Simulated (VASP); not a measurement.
# SiC5 (P1) in VASP: single point with PBE

Aim: the single point of SiC5 with PBE.

Program: VASP 6.6.1. These are calculated values, not measurements. Logs are shortened: lines on timing, memory, paths and dates and some standing lists are left out, and cuts for length are marked.

## 1. The cell of the first run

The typed cell holds 12 atoms: a = 3.266 Å, b = 5.454 Å, c = 9.658 Å, α = 93.74°, β = 89.61°, γ = 73.55°.

## 2. Single point, PBE

File INCAR:

```
PREC = Accurate ; ENCUT = 1300
EDIFF = 1E-6 ; ISMEAR = 0
SIGMA = 0.1 ; LREAL = False
LASPH = True ; NELM = 120
ALGO = Normal ; ISIF = 2
LWAVE = False ; LCHARG = True
GGA = PE ; LELF = True
LVHAR = True ; NBANDS = 36
GGA_COMPAT = False
```

File KPOINTS:

```
regular mesh
0
Gamma
  4 4 2
```

File POSCAR:

```
SiC5
1.0
    3.2166342575      0.5660531221     -0.0495589738
    0.6108972509      5.3966190825     -0.5029099554
    0.1729860885      0.2429952943      9.6529728971
Si C
2 10
Direct
    0.4035664919      0.6230336477      0.7306195431
    0.6179175341      1.1661813727      0.2799482248
    0.4626607601      0.4984355562      0.5499081056
    0.5171150053      0.3861412942      0.9828908402
    0.6833083784      0.0700926270      0.7927837571
    0.2922909745      0.8043651366      0.1660999919
    0.5443211617      0.3272595043      0.1167104890
    0.5105597703      0.3928391097      0.4325632310
   -0.1917745508      0.8208348029      0.7629084902
    1.1993851240      0.9938368160      0.2625795269
    0.5531309209      0.3214929600      0.8364704764
    0.4075184296      0.5954871727      0.0865173241
```

Potentials or basis: VASP PAW PBE potentials, release 64 (Si, C_h).

On the command line:

```bash
> cat potpaw_PBE.64/Si/POTCAR potpaw_PBE.64/C_h/POTCAR > POTCAR
> mpirun -np 1 vasp_std > vasp.out
```

OUTCAR:

```text
PREC = Accurate
   ENCUT = 1300
   EDIFF = 1E-6
   ISMEAR = 0
   LREAL = False
   LASPH = True
   NELM = 120
   ISIF = 2
   GGA = PE

 ion  position               nearest neighbor table
   1  0.404  0.623  0.731-   3 1.82  11 1.94   9 1.94   9 1.95
   2  0.618  0.166  0.280-   8 1.83   7 1.84  10 1.87  10 1.87
   3  0.463  0.498  0.550-   8 1.23   1 1.82
   4  0.517  0.386  0.983-   7 1.35  11 1.43  12 1.43
   5  0.683  0.070  0.793-   9 1.32  11 1.35
   6  0.292  0.804  0.166-  12 1.29  10 1.31
   7  0.544  0.327  0.117-   4 1.35  12 1.45   2 1.84
   8  0.511  0.393  0.433-   3 1.23   2 1.83
   9  0.808  0.821  0.763-   5 1.32   1 1.94   1 1.95
  10  0.199  0.994  0.263-   6 1.31   2 1.87   2 1.87
  11  0.553  0.321  0.836-   5 1.35   4 1.43   1 1.94
  12  0.408  0.595  0.087-   6 1.29   4 1.43   7 1.45

  LATTYP: Found a triclinic cell.
 ALAT       =     3.2664366174
 B/A-ratio  =     2.2129177633
 C/A-ratio  =     3.5876841554
 COS(alpha) =     0.0059387150
 COS(beta)  =     0.4161511827
 COS(gamma) =     0.6901236874

  Lattice vectors:

 A1 = (  -3.2166342575,  -0.5660531221,   0.0495589738)
 A2 = (  -5.8223712641,   4.2645128383,  -0.4037920078)
 A3 = (  -4.0005175969,  -6.2056674989,  -9.1005039679)

Analysis of symmetry for initial positions (statically):
=====================================================================
 Subroutine PRICEL returns:
 Original cell was already a primitive cell.

 Routine SETGRP: Setting up the symmetry group for a
 triclinic supercell.

 Subroutine GETGRP returns: Found  1 space group operations
 (whereof  1 operations were pure point group operations)
 out of a pool of  2 trial point group operations.

The static configuration has the point symmetry C_1 .

Analysis of symmetry for dynamics (positions and initial velocities):
=====================================================================
 Subroutine PRICEL returns:
 Original cell was already a primitive cell.

 Routine SETGRP: Setting up the symmetry group for a
 triclinic supercell.

 Subroutine GETGRP returns: Found  1 space group operations
 (whereof  1 operations were pure point group operations)
 out of a pool of  2 trial point group operations.

The dynamic configuration has the point symmetry C_1 .

 Subroutine INISYM returns: Found  1 space group operations
 (whereof  1 operations are pure point group operations),
[... 121 lines left out ...]
   PSTRESS=    0.0 pullay stress
   NELECT =      48.0000    total number of electrons
   NUPDOWN=      -1.0000    fix difference up-down
   EMIN   =  10.00;   EMAX   =-10.00  energy-range for DOS
   EFERMI =   0.00;   METHOD = LEGACY
   ISMEAR =     0;   SIGMA  =   0.10  broadening in eV -4-tet -1-fermi 0-gaus
   EFERMI_NEDOS =   21; number of points for ismear=-14 and -15
   IALGO  =     38    algorithm
   IMIX   =      4    mixing-type and parameters
     AMIX     =   0.40;   BMIX     =  1.00
     AMIX_MAG =   1.60;   BMIX_MAG =  1.00
  volume/ion in A,a.u.               =      13.72        92.57
  Fermi-wavevector in a.u.,A,eV,Ry     =   1.085600  2.051486 16.034824  1.178526
  Thomas-Fermi vector in A             =   2.221717
   LORBIT       =      0    0 simple, 1 ext, 2 COOP (PROOUT), +10 PAW based schemes
   GGA     = PE    functional components
   LHFCALC =     F    Hartree Fock is set to
   AEXX    =    0.0000 exact exchange contribution
   IVDW    =     0    specifies the selected vdW correction
   LEPSILON=     F    determine dielectric tensor
   LRPA    =     F    only Hartree local field effects (RPA)
 non-spin polarized calculation
 Gauss-broadening in eV      SIGMA  =   0.10
  energy-cutoff  :     1300.00
  volume of cell :      164.61
 maximum number of plane-waves:     17562
 NGX is ok and might be reduce to    40

 number of electron      48.0000000 magnetization

 Free energy of the ion-electron system (eV)
  ---------------------------------------------------
  ext. energy  EPLUGINS =         0.00000000
  ---------------------------------------------------
  free energy    TOTEN  =       -93.51339976 eV

  energy without entropy =      -93.50389270  energy(sigma->0) =      -93.50864623

 E-fermi :   3.6680     XC(G=0):  -8.7066

 val. band max:        3.6129169838   @ k =   0.5000   0.5000  -0.0000
 cond. band min:       3.6905219485   @ k =  -0.0000   0.2500   0.5000
 fundamental gap:      0.0776049647
 Fermi energy:         3.6679801546

 k-point     1 :       0.0000    0.0000    0.0000
  band No.  band energies     occupation
      1     -15.8476      2.00000
      2     -13.2881      2.00000
      3     -12.3793      2.00000
      4     -11.1378      2.00000
      5     -10.7802      2.00000
      6      -9.5679      2.00000
[... 769 lines left out ...]
     35       9.6299      0.00000
     36      10.6201      0.00000

------------------------ aborting loop because EDIFF is reached ----------------------------------------

  FORCE on cell =-STRESS in cart. coord.  units (eV):
  Direction    XX          YY          ZZ          XY          YZ          ZX
  --------------------------------------------------------------------------------------
  -------------------------------------------------------------------------------------
  Total       -0.1952415     -0.1280816     -0.1584486      0.1688828     -0.1213441     -0.0358901
  in kB       -1.9003167     -1.2466380     -1.5422057      1.6437629     -1.1810615     -0.3493236
  external PRESSURE =      -1.5630535 kB  Pullay stress =       0.0000000 kB

 VOLUME and BASIS-vectors are now :
 -----------------------------------------------------------------------------
  energy-cutoff  :     1300.00
  volume of cell :      164.61
      direct lattice vectors                 reciprocal lattice vectors
     3.216634257  0.566053122 -0.049558974     0.317207653 -0.036352366 -0.004769417
     0.610897251  5.396619082 -0.502909955    -0.033267302  0.188679997 -0.004153495
     0.172986088  0.242995294  9.652972897    -0.000104628  0.009643398  0.103354149

 POSITION                                       TOTAL-FORCE (eV/Angst)
 -----------------------------------------------------------------------------------
      1.80512      3.76825      6.71932        -0.001787     -0.012295     -0.019192
      2.13756      1.31462      2.58814         0.002137      0.024832      0.001071
      1.88783      3.08538      5.03465        -0.006778      0.007273      0.027267
      2.06929      2.61541      9.26800         0.000173      0.016710     -0.020882
      2.37791      0.95769      7.58361        -0.006937      0.027963     -0.005978
      1.46031      4.54667      1.18435         0.014892     -0.012197     -0.011531
      1.97099      2.10257      0.93505         0.000135     -0.017133      0.006433
      1.95710      2.51412      3.95266         0.003333     -0.026139     -0.028055
      3.23318      5.07261      6.91147         0.005074      0.021494      0.018099
      1.29390      5.54003      2.02498        -0.005036     -0.019582     -0.014307
      2.12032      2.25133      7.88533         0.006261     -0.037228      0.022597
      1.68959      3.46532      0.51548        -0.011466      0.026303      0.024479
 -----------------------------------------------------------------------------------
    total drift:                                0.000047     -0.000047      0.000097

  FREE ENERGIE OF THE ION-ELECTRON SYSTEM (eV)
  ---------------------------------------------------
  free  energy   TOTEN  =       -93.5133997631 eV

  energy  without entropy=      -93.5038927035  energy(sigma->0) =      -93.50864623
```

Run time: 10 min. Hardware: 1 thread of Intel Xeon Platinum 8259CL at 2.50GHz (Skylake/Cascade Lake), shared host; peak memory 0.82 GiB.

What came out:

```yaml
Free_energy: -93.5134 eV
Pressure: -0.2 GPa
Largest_force: 0.044 eV/Å
Band_gap_on_the_k_mesh: zero (bands 24 and 25 overlap by 0.42 eV)
```

Forces on the atoms (eV/Å):
```
Si  -0.002 -0.012 -0.019
Si   0.002  0.025  0.001
C   -0.007  0.007  0.027
C    0.000  0.017 -0.021
C   -0.007  0.028 -0.006
C    0.015 -0.012 -0.012
C    0.000 -0.017  0.006
C    0.003 -0.026 -0.028
C    0.005  0.021  0.018
C   -0.005 -0.020 -0.014
C    0.006 -0.037  0.023
C   -0.011  0.026  0.024
```

Stress tensor (GPa, compression positive):
```
-0.19  0.16 -0.03
 0.16 -0.12 -0.12
-0.03 -0.12 -0.15
```

Caveat: the k points lie up to 0.50 Å⁻¹ apart; semilocal functionals underestimate gaps, and a narrow one can read as zero.

The gap in the log of VASP goes by the Fermi energy; the results here count the filled bands.